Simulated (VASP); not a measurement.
A run of VASP 6.6.1 is set up as follows.

Contents of INCAR:

```
PREC = Accurate ; ENCUT = 500
EDIFF = 1E-6 ; ISMEAR = 0
SIGMA = 0.1 ; LREAL = F
LASPH = T ; NELM = 200
ALGO = Normal ; ISIF = 2
LWAVE = F ; LCHARG = F
ISPIN = 2 ; MAGMOM = 4.21 0.41 0.41
LORBIT = 11 ; LMAXMIX = 4
GGA = PE ; ISYM = 0
NBANDS = 28 ; GGA_COMPAT = F
```

File KPOINTS:

```
Automatic mesh
0
Gamma
  6 1 1
```

Contents of POSCAR:

```
MnPt2
1.0
    2.8584044518      0.0000000000      0.0000000000
   -1.4292022259      2.4754508696      0.0000000000
    0.0000000000      0.0000000000      6.5325040000
Mn Pt
1 2
Direct
    0.0000000000      0.0000000000      0.0000000000
    0.3333333333      0.6666666667      0.6837940000
    0.6666666667      0.3333333333      0.3162060000
```

Potentials or basis: VASP PAW PBE potentials, release 64 (Mn_pv, Pt).

Launch:

```sh
$ cat potpaw_PBE.64/Mn_pv/POTCAR potpaw_PBE.64/Pt/POTCAR > POTCAR
$ mpirun -np 1 vasp_std > vasp.out
```

Task: What does it give for the site moments?

Result: Mn +3.19; Pt -0.31 μB.

Task: Estimate the net moment.

Result: 2.68 μB per cell.

Stress tensor (GPa, compression positive):
```
-16.87   5.31  -0.81
  5.31 -23.00  -0.47
 -0.81  -0.47  -7.14
```

Caveat: the k points lie up to 2.20 Å⁻¹ apart, too coarse for converged energies, forces and pressures.

Cost: the PBE single point behind this (3 atoms in its input) took 18 s of wall time on one MPI rank of Intel Xeon 8481C. The host was shared, so the time is rough.
